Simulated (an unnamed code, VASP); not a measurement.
This is a calculation of Sn for the unnamed code.

input.yaml

```yaml
crystal:
  lattice:
    - [-2.0497908469, 2.0497908469, 1.6275447898]
    - [2.0497908469, -2.0497908469, 1.6275447898]
    - [2.0497908469, 2.0497908469, -1.6275447898]
  atoms:
    - { symbol: Sn, position: [0.0, 0.0, 0.0] }
kpoints:
  mp_grid: { grid: [10, 10, 10] }
scf:
  occupations: { method: fermi_dirac, width: 0.05 }
hamiltonian:
  xc: pbesol
  pseudopotentials: { kind: all_electron, lapw: { basis_error: 0.001 } }
output:
  forces: true
  stress: true
  eigenvalues: true
```

Potentials or basis: all-electron LAPW, scalar-relativistic.

Command:

```bash
$ dft run input.yaml --threads 1 --pin off --max-ram 3072MiB --backend cpu --events-out ev --progress --plain --runs-dir out
```

Q: Translate it to VASP 6.6.1. Potentials there: VASP PAW PBE potentials, release 64 (Sn_d).

A: As run (the cutoff follows the program's own potentials):

INCAR

```
SYSTEM = Sn
PREC = Accurate
ENCUT = 500
EDIFF = 1E-6
ISMEAR = -1
SIGMA = 0.05
LREAL = .FALSE.
LASPH = .TRUE.
NELM = 120
ALGO = Normal
ISIF = 2
LWAVE = .FALSE.
LCHARG = .TRUE.
GGA = PS
LELF = .TRUE.
LVHAR = .TRUE.
NBANDS = 13
GGA_COMPAT = .FALSE.
```

The input KPOINTS:

```
regular mesh
0
G
  10 10 10
  0 0 0
```

POSCAR

```
Sn
1.0
   -2.0497908469      2.0497908469      1.6275447898
    2.0497908469     -2.0497908469      1.6275447898
    2.0497908469      2.0497908469     -1.6275447898
Sn
1
Direct
    0.0000000000      0.0000000000      0.0000000000
```

Potentials or basis: VASP PAW PBE potentials, release 64 (Sn_d).

Run with:

```sh
$ cat potpaw_PBE.64/Sn_d/POTCAR > POTCAR
$ mpirun -np 1 vasp_std > vasp.out
```

Both were run:

|  | VASP | unnamed code | unnamed code less VASP |
| --- | --- | --- | --- |
| gap on the k mesh at the Fermi level (eV) | none | none | - |
| pressure (GPa) | -1.6 | -1.6 | +0.05 |
| traceless stress, the component that is largest in VASP (GPa) | 2.27 | 2.27 | 0.000 |

VASP's potentials were made for PBE, not for PBEsol. A gap of «none» marks a metal or a gap that the smearing closes. The unnamed code ran all-electron here, and VASP with PAW potentials.

Run times:

- unnamed code: 5.8 s of wall time on 1 thread of an Intel Xeon Platinum 8488C (Sapphire Rapids), started by `dft run input.yaml --threads 1 --pin off --max-ram 3072MiB --backend cpu --events-out ev --progress --plain --runs-dir out`.

Each time is that of a single run on a shared host, so it is rough. A run may also have computed things that aren't shown. The unnamed code was a development build.
